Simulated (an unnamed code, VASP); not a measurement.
This is a calculation of Ag2O for VASP 6.6.1.

INCAR

```
SYSTEM = Ag2O
ALGO = Normal
EDIFF = 1E-6
ENCUT = 600
GGA = PS
GGA_COMPAT = .FALSE.
ISIF = 2
ISMEAR = -1
LASPH = .TRUE.
LCHARG = .FALSE.
LREAL = .FALSE.
LWAVE = .FALSE.
NBANDS = 37
NELM = 120
PREC = Accurate
SIGMA = 0.05
```

KPOINTS

```
k-points
0
G
  6 6 6
  0 0 0
```

File POSCAR:

```
Ag2O
1.0
    4.6542354267      0.0000000000      0.0000000000
    0.0000000000      4.6542354267      0.0000000000
    0.0000000000      0.0000000000      4.6542354267
Ag O
4 2
Direct
    0.7500000000      0.2500000000      0.7500000000
    0.7500000000      0.7500000000      0.2500000000
    0.2500000000      0.7500000000      0.7500000000
    0.2500000000      0.2500000000      0.2500000000
    0.5000000000      0.5000000000      0.5000000000
    0.0000000000      0.0000000000      0.0000000000
```

Potentials or basis: VASP PAW PBE potentials, release 64 (Ag, O).

Command:

```console
$ cat potpaw_PBE.64/Ag/POTCAR potpaw_PBE.64/O/POTCAR > POTCAR
$ mpirun -np 1 vasp_std > vasp.out
```

Question: Set up the same calculation for the unnamed code. Potentials there: all-electron LAPW, scalar-relativistic.

Answer: As run (the cutoff follows the program's own potentials):

The input input.yaml:

```yaml
crystal:
  lattice:
    - [4.6542354267, 0.0, 0.0]
    - [0.0, 4.6542354267, 0.0]
    - [0.0, 0.0, 4.6542354267]
  atoms:
    - { symbol: Ag, position: [0.75, 0.25, 0.75] }
    - { symbol: Ag, position: [0.75, 0.75, 0.25] }
    - { symbol: Ag, position: [0.25, 0.75, 0.75] }
    - { symbol: Ag, position: [0.25, 0.25, 0.25] }
    - { symbol: O, position: [0.5, 0.5, 0.5] }
    - { symbol: O, position: [0.0, 0.0, 0.0] }
kpoints:
  mp_grid: { grid: [6, 6, 6] }
scf:
  occupations: { method: fermi_dirac, width: 0.05 }
hamiltonian:
  xc: pbesol
  pseudopotentials: { kind: all_electron, lapw: { basis_error: 0.001 } }
output:
  forces: true
  stress: true
  eigenvalues: true
```

Potentials or basis: all-electron LAPW, scalar-relativistic.

The run is started by

```console
$ dft run input.yaml --threads 4 --pin off --max-ram 12288MiB --backend cpu --events-out ev --progress --plain --runs-dir out
```

Both were run:

|  | VASP | unnamed code | unnamed code less VASP |
| --- | --- | --- | --- |
| pressure (GPa) | 2.9 | 3.2 | +0.31 |

VASP's potentials were made for PBE, not for PBEsol. The unnamed code ran all-electron here, and VASP with PAW potentials.

How long it took:

- unnamed code: 29 s of wall time on 4 threads of an Arm Neoverse V2, started by `dft run input.yaml --threads 4 --pin off --max-ram 12288MiB --backend cpu --events-out ev --progress --plain --runs-dir out`.

Each run was timed once on a shared host, so it is rough. A time includes anything else that the run computed. The unnamed code was a development build. These times show the scale of the cost.
